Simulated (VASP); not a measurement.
Crystal: CsBr.

```
Cs Br
1.0
     4.23732    0.00000    0.00000
     0.00000    4.23732    0.00000
     0.00000    0.00000    4.23732
Cs Br
1 1
Direct
  0.00000 0.00000 0.00000
  0.50000 0.50000 0.50000
```

Base run:

```yaml
Program: VASP 6.6.1
Functional: PBEsol
Potentials_or_basis: VASP PAW PBE potentials, release 64 (Cs_sv, Br)
Cutoff: 500 eV
k_mesh: 6 × 6 × 6
Occupations: fermi-dirac, width 0.05 eV
Spin: no spin polarisation
```

Its results: band gap on the k mesh 4.45 eV; pressure 0.1 GPa.

Problem. The run is repeated on the same cell with these changes: functional from PBEsol to LDA; potentials or basis from VASP PAW PBE potentials, release 64 (Cs_sv, Br) to VASP PAW LDA potentials, release 64 (Cs_sv, Br). What comes out?

Solution. Band gap on the k mesh 4.27 eV; pressure -1.2 GPa.

Caveats: spin-orbit coupling is left out, which moves the levels of the heavy elements; the PAW data sets were made with another functional, which shifts forces and pressure a little (at least some runs).

A k mesh can miss the band edges.

Wall times with 2 atoms in the input: LDA single point, 19 s; PBEsol single point, 21 s. They ran on one MPI rank of Intel Xeon Platinum 8259CL (Skylake/Cascade Lake). Launch command: `mpirun -np 1 vasp_std > vasp.out`. Each time covers all that its run computed. The hosts were shared, so the times are rough.
